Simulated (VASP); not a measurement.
# H3C5I2N (Fmm2) in VASP: single point with PBE

Aim: the single point of H3C5I2N with PBE.

Everything below comes from runs of VASP 6.6.1. Logs are shortened: lines on timing, memory, paths and dates and some standing lists are left out, and cuts for length are marked.

## Step 1: The cell of the first run

The structure is orthorhombic, space group Fmm2 (No. 42). Conventional cell: a = 6.855 Å, b = 17.139 Å, c = 6.243 Å, α = 90.00°, β = 90.00°, γ = 90.00°. I (site symmetry m) has 1 C at 2.13 Å within 2.8 Å. N (site symmetry mm2) has 2 C at 1.33 Å within 1.8 Å. C (site symmetry m) has 1 N at 1.33 Å and 1 C at 1.40 Å within 1.8 Å. C (site symmetry m) has 1 H at 1.08 Å and 2 C at 1.39 to 1.40 Å within 1.5 Å. C (site symmetry mm2) has 1 H at 1.08 Å and 2 C at 1.39 Å within 1.5 Å. H (site symmetry m) has 1 C at 1.08 Å within 1.5 Å. Within 1.5 Å of H (site symmetry mm2) lie 1 C at 1.08 Å.

## Step 2: Single point, PBE

POSCAR reads:

```
H3C5I2N
1.0
   -3.4275520000      0.0000000000      3.1212640000
    3.4275520000      0.0000000000      3.1212640000
    0.0000000000      8.5695100000      3.1212640000
I N C H
2 1 5 3
Direct
    0.0260900000      0.0260900000      0.6582200000
    0.6843100000      0.6843100000      0.3417800000
    0.7865000000      0.7865000000      0.0000000000
    0.7396000000      0.7396000000      0.8684000000
    0.6080000000      0.6080000000      0.1316000000
    0.5213000000      0.5213000000      0.8580000000
    0.3793000000      0.3793000000      0.1420000000
    0.3420000000      0.3420000000      0.0000000000
    0.4939130000      0.4939130000      0.7475310000
    0.2414440000      0.2414440000      0.2524690000
    0.1693050000      0.1693050000      0.0000000000
```

INCAR.step1 reads:

```
PREC = Accurate ; ENCUT = 520
EDIFF = 1E-6 ; ISMEAR = -1
SIGMA = 0.01 ; LREAL = F
LASPH = T ; NELM = 120
ALGO = Normal ; ISIF = 2
LWAVE = F ; LCHARG = T
GGA = PE ; NBANDS = 32
GGA_COMPAT = F ; NEDOS = 2001
LORBIT = 11
```

KPOINTS.step1 reads:

```
Automatic mesh
0
Gamma
  6 6 6
```

INCAR.step2 reads:

```
PREC = Accurate ; ENCUT = 520
EDIFF = 1E-6 ; ISMEAR = -5
SIGMA = 0.01 ; LREAL = F
LASPH = T ; NELM = 120
ALGO = Normal ; ISIF = 2
LWAVE = F ; LCHARG = F
GGA = PE ; LORBIT = 11
NBANDS = 32 ; NEDOS = 2001
ICHARG = 11 ; GGA_COMPAT = F
```

KPOINTS.step2 reads:

```
Automatic mesh
0
Gamma
  9 9 9
```

Potentials or basis: VASP PAW PBE potentials, release 64 (I, N, C, H).

The run is started by

```console
$ cat potpaw_PBE.64/I/POTCAR potpaw_PBE.64/N/POTCAR potpaw_PBE.64/C/POTCAR potpaw_PBE.64/H/POTCAR > POTCAR
$ cp INCAR.step1 INCAR
$ cp KPOINTS.step1 KPOINTS
$ mpirun -np 1 vasp_std > vasp.out
$ cp INCAR.step2 INCAR
$ cp KPOINTS.step2 KPOINTS
$ mpirun -np 1 vasp_std > vasp.out
```

OUTCAR:

```text
PREC = Accurate
   ENCUT = 520
   EDIFF = 1E-6
   ISMEAR = -5
   LREAL = F
   LASPH = T
   NELM = 120
   ISIF = 2
   GGA = PE
   LORBIT = 11
   ICHARG = 11

 ion  position               nearest neighbor table
   1  0.026  0.026  0.658-   4 2.13
   2  0.684  0.684  0.342-   5 2.13
   3  0.786  0.786  0.000-   4 1.33   5 1.33
   4  0.740  0.740  0.868-   3 1.33   6 1.40   1 2.13
   5  0.608  0.608  0.132-   3 1.33   7 1.40   2 2.13
   6  0.521  0.521  0.858-   9 1.08   8 1.39   4 1.40
   7  0.379  0.379  0.142-  10 1.08   8 1.39   5 1.40
   8  0.342  0.342  0.000-  11 1.08   6 1.39   7 1.39
   9  0.494  0.494  0.748-   6 1.08
  10  0.241  0.241  0.252-   7 1.08
  11  0.169  0.169  0.000-   8 1.08

  LATTYP: Found a face centered orthorhombic cell.
 ALAT       =     6.2425280000
 B/A-ratio  =     1.0981294758
 C/A-ratio  =     2.7455255307

  Lattice vectors:

 A1 = (   3.4275520000,   8.5695100000,   0.0000000000)
 A2 = (   0.0000000000,   8.5695100000,   3.1212640000)
 A3 = (   3.4275520000,   0.0000000000,   3.1212640000)

Analysis of symmetry for initial positions (statically):
=====================================================================
 Subroutine PRICEL returns:
 Original cell was already a primitive cell.

 Routine SETGRP: Setting up the symmetry group for a
 face centered orthorhombic supercell.

 Subroutine GETGRP returns: Found  4 space group operations
 (whereof  4 operations were pure point group operations)
 out of a pool of  8 trial point group operations.

The static configuration has the point symmetry C_2v.

Analysis of symmetry for dynamics (positions and initial velocities):
=====================================================================
 Subroutine PRICEL returns:
 Original cell was already a primitive cell.

 Routine SETGRP: Setting up the symmetry group for a
 face centered orthorhombic supercell.

 Subroutine GETGRP returns: Found  4 space group operations
 (whereof  4 operations were pure point group operations)
 out of a pool of  8 trial point group operations.

The dynamic configuration has the point symmetry C_2v.

 Subroutine INISYM returns: Found  4 space group operations
 (whereof  4 operations are pure point group operations),
 and found     1 'primitive' translations

----------------------------------------------------------------------------------------

                                     Primitive cell

  volume of cell :     183.3583

  direct lattice vectors                    reciprocal lattice vectors
    -3.427552000  0.000000000  3.121264000    -0.145876707 -0.058346393  0.160191512
     3.427552000  0.000000000  3.121264000     0.145876707 -0.058346393  0.160191512
     0.000000000  8.569510000  3.121264000     0.000000000  0.116692786  0.000000000

  length of vectors
     4.635774118  4.635774118  9.120240709     0.224378332  0.224378332  0.116692786

  position of ions in fractional coordinates (direct lattice)
     0.026090000  0.026090000  0.658220000
     0.684310000  0.684310000  0.341780000
     0.786500000  0.786500000  0.000000000
     0.739600000  0.739600000  0.868400000
     0.608000000  0.608000000  0.131600000
     0.521300000  0.521300000  0.858000000
     0.379300000  0.379300000  0.142000000
     0.342000000  0.342000000  0.000000000
     0.493913000  0.493913000  0.747531000
     0.241444000  0.241444000  0.252469000
     0.169305000  0.169305000  0.000000000

  ion indices of the primitive-cell ions
   primitive index   ion index
                 1           1
                 2           2
                 3           3
                 4           4
                 5           5
                 6           6
                 7           7
                 8           8
                 9           9
                10          10
                11          11

----------------------------------------------------------------------------------------

 KPOINTS: Automatic mesh

Automatic generation of k-mesh.
 Grid dimensions read from file:
 generate k-points for:    9    9    9

 Generating k-lattice:

  Cartesian coordinates                     Fractional coordinates (reciprocal lattice)
    -0.016208523 -0.006482933  0.017799057     0.111111111  0.000000000  0.000000000
     0.016208523 -0.006482933  0.017799057     0.000000000  0.111111111  0.000000000
     0.000000000  0.012965865  0.000000000     0.000000000  0.000000000  0.111111111

  Length of vectors
     0.024930926  0.024930926  0.012965865

  Shift w.r.t. Gamma in fractional coordinates (k-lattice)
     0.000000000  0.000000000  0.000000000

 TETIRR: Found   2065 inequivalent tetrahedra from     4374

 Subroutine IBZKPT returns following result:
 ===========================================

 Found    125 irreducible k-points:

 Following reciprocal coordinates:
            Coordinates               Weight
  0.000000  0.000000  0.000000      1.000000
  0.111111  0.000000  0.000000      8.000000
  0.222222 -0.000000  0.000000      8.000000
  0.333333 -0.000000 -0.000000      8.000000
  0.444444 -0.000000  0.000000      8.000000
  0.111111  0.111111  0.000000      4.000000
[... 16 lines left out ...]
 -0.333333  0.333333  0.000000      2.000000
  0.444444  0.444444 -0.000000      4.000000
 [... further k-points ...]
   k-points           NKPTS =    125   k-points in BZ     NKDIM =    125   number of bands    NBANDS=     32
   number of dos      NEDOS =   2001   number of ions     NIONS =     11
   total plane-waves  NPLWV =  90720
   dimension x,y,z NGX =    36 NGY =   36 NGZ =   70
   dimension x,y,z NGXF=    72 NGYF=   72 NGZF=  140
   ions per type =               2   1   5   3
   NGX,Y,Z   is equivalent  to a cutoff of  12.91, 12.91, 12.76 a.u.
   NGXF,Y,Z  is equivalent  to a cutoff of  25.82, 25.82, 25.52 a.u.
 SYSTEM =  unknown system
   PREC   = accura    normal or accurate (medium, high low for compatibility)
   ISTART =      0    job   : 0-new  1-cont  2-samecut
   ICHARG =     11    charge: 1-file 2-atom 10-const
   ISPIN  =      1    spin polarized calculation?
   LNONCOLLINEAR =      F non collinear calculations
   LSORBIT =      F    spin-orbit coupling
   LASPH  =      T    aspherical Exc in radial PAW
   ENCUT  =  520.0 eV  38.22 Ry    6.18 a.u.   8.62  8.62 16.96*2*pi/ulx,y,z
   NELM   =    120;   NELMIN=  2; NELMDL=  0     # of ELM steps
   EDIFF  = 0.1E-05   stopping-criterion for ELM
   LREAL  =      F    real-space projection
   EDIFFG = 0.1E-04   stopping-criterion for IOM
   NSW    =      0    number of steps for IOM
   IBRION =     -1    ionic relax: 0-MD 1-quasi-New 2-CG
   NFREE  =      0    steps in history (QN), initial steepest desc. (CG)
   ISIF   =      2    stress and relaxation
   ISYM   =      2    0-nonsym 1-usesym 2-fastsym
   POTIM  = 0.5000    time-step for ionic-motion
   TEBEG  =    0.0;   TEEND  =   0.0 temperature during run
   PSTRESS=    0.0 pullay stress
   NELECT =      42.0000    total number of electrons
   NUPDOWN=      -1.0000    fix difference up-down
   EMIN   =  10.00;   EMAX   =-10.00  energy-range for DOS
   EFERMI =   0.00;   METHOD = LEGACY
   ISMEAR =    -5;   SIGMA  =   0.01  broadening in eV -4-tet -1-fermi 0-gaus
   EFERMI_NEDOS =   21; number of points for ismear=-14 and -15
   IALGO  =     38    algorithm
   IMIX   =      4    mixing-type and parameters
     AMIX     =   0.40;   BMIX     =  1.00
     AMIX_MAG =   1.60;   BMIX_MAG =  1.00
  volume/ion in A,a.u.               =      16.67       112.49
  Fermi-wavevector in a.u.,A,eV,Ry     =   1.001669  1.892881 13.651292  1.003342
  Thomas-Fermi vector in A             =   2.134107
   LORBIT       =     11    0 simple, 1 ext, 2 COOP (PROOUT), +10 PAW based schemes
   GGA     = PE    functional components
   LHFCALC =     F    Hartree Fock is set to
   AEXX    =    0.0000 exact exchange contribution
   IVDW    =     0    specifies the selected vdW correction
   LEPSILON=     F    determine dielectric tensor
   LRPA    =     F    only Hartree local field effects (RPA)
 non-spin polarized calculation
 Fermi weights with tetrahedron method with Bloechl corrections
  energy-cutoff  :      520.00
  volume of cell :      183.36
 maximum number of plane-waves:      4976

 number of electron      41.9999996 magnetization

 Free energy of the ion-electron system (eV)
  ---------------------------------------------------
  ext. energy  EPLUGINS =         0.00000000
  ---------------------------------------------------
  free energy    TOTEN  =       -66.05584116 eV

  energy without entropy =      -66.05584116  energy(sigma->0) =      -66.05584116

 E-fermi :   0.9148     XC(G=0):  -7.9658

 val. band max:        0.9062561410   @ k =   0.4444   0.4444  -0.0000
 cond. band min:       3.8746700259   @ k =  -0.4444   0.4444   0.4444
 fundamental gap:      2.9684138849
 Fermi energy:         0.9147998900

 k-point     1 :       0.0000    0.0000    0.0000
  band No.  band energies     occupation
      1     -18.0480      2.00000
      2     -13.9086      2.00000
      3     -13.4218      2.00000
      4     -11.5503      2.00000
      5     -10.6980      2.00000
      6      -9.0868      2.00000
[... 24 lines left out ...]
     31       9.2630      0.00000
     32       9.7971      0.00000
[... 774 lines left out ...]
      2     -13.9752      2.00000
      3     -13.2920      2.00000
      4     -11.3447      2.00000
      5     -10.8860      2.00000
      6      -9.1093      2.00000
[... 24 lines left out ...]
     31       9.8249      0.00000
     32      10.4109      0.00000

 [... further k-points ...]

------------------------ aborting loop because EDIFF is reached ----------------------------------------

  FORCE on cell =-STRESS in cart. coord.  units (eV):
  Direction    XX          YY          ZZ          XY          YZ          ZX
  --------------------------------------------------------------------------------------
  -------------------------------------------------------------------------------------
  Total        1.2745131      1.4592821      1.5267301      0.0000000      0.0000000      0.0000000
  in kB       11.1366446     12.7511482     13.3405064      0.0000000      0.0000000      0.0000000
  external PRESSURE =      12.4094331 kB  Pullay stress =       0.0000000 kB

 VOLUME and BASIS-vectors are now :
 -----------------------------------------------------------------------------
  energy-cutoff  :      520.00
  volume of cell :      183.36
      direct lattice vectors                 reciprocal lattice vectors
    -3.427552000  0.000000000  3.121264000    -0.145876707 -0.058346393  0.160191512
     3.427552000  0.000000000  3.121264000     0.145876707 -0.058346393  0.160191512
     0.000000000  8.569510000  3.121264000     0.000000000  0.116692786  0.000000000

 POSITION                                       TOTAL-FORCE (eV/Angst)
 -----------------------------------------------------------------------------------
      0.00000      5.64062      2.21735         0.000000     -0.008854      0.009808
      0.00000      2.92889      5.33861         0.000000      0.008854      0.009808
      0.00000      0.00000      4.90975         0.000000      0.000000     -0.422137
      0.00000      7.44176      7.32748         0.000000     -0.450923      0.074690
      0.00000      1.12775      4.20622         0.000000      0.450923      0.074690
      0.00000      7.35264      5.93227         0.000000      0.619996      0.668476
      0.00000      1.21687      2.81101         0.000000     -0.619996      0.668476
      0.00000      0.00000      2.13494         0.000000      0.000000     -0.192102
      0.00000      6.40597      5.41651         0.000000     -0.235888     -0.154331
      0.00000      2.16354      2.29524         0.000000      0.235888     -0.154331
      0.00000      0.00000      1.05689         0.000000      0.000000     -0.583046
 -----------------------------------------------------------------------------------
    total drift:                                0.000000     -0.000003     -0.000115

  FREE ENERGIE OF THE ION-ELECTRON SYSTEM (eV)
  ---------------------------------------------------
  free  energy   TOTEN  =       -66.0558411564 eV

  energy  without entropy=      -66.0558411564  energy(sigma->0) =      -66.05584116

 total charge

# of ion       s       p       d       tot
------------------------------------------
    1        1.516   2.752   0.031   4.298
    2        1.516   2.752   0.031   4.298
    3        1.261   2.653   0.000   3.914
    4        0.859   1.666   0.000   2.524
    5        0.859   1.666   0.000   2.524
    6        0.873   1.782   0.000   2.655
    7        0.873   1.782   0.000   2.655
    8        0.879   1.772   0.000   2.651
    9        0.646   0.051   0.000   0.696
   10        0.646   0.051   0.000   0.696
   11        0.645   0.053   0.000   0.697
--------------------------------------------------
tot         10.571  16.977   0.063  27.611
```

Wall time 17 min (1 thread of AMD EPYC (Zen 3), shared host); peak memory 0.7 GiB.

Results:

```
Valence electrons inside the program's atomic spheres : I 4.30; N 3.91; C 2.52, 2.65 (each value once); H 0.70
```

Caveat: this functional lacks dispersion, which holds the molecules together, so the pressure and a relaxed volume are unreliable; spin-orbit coupling is left out, which moves the levels of the heavy elements.
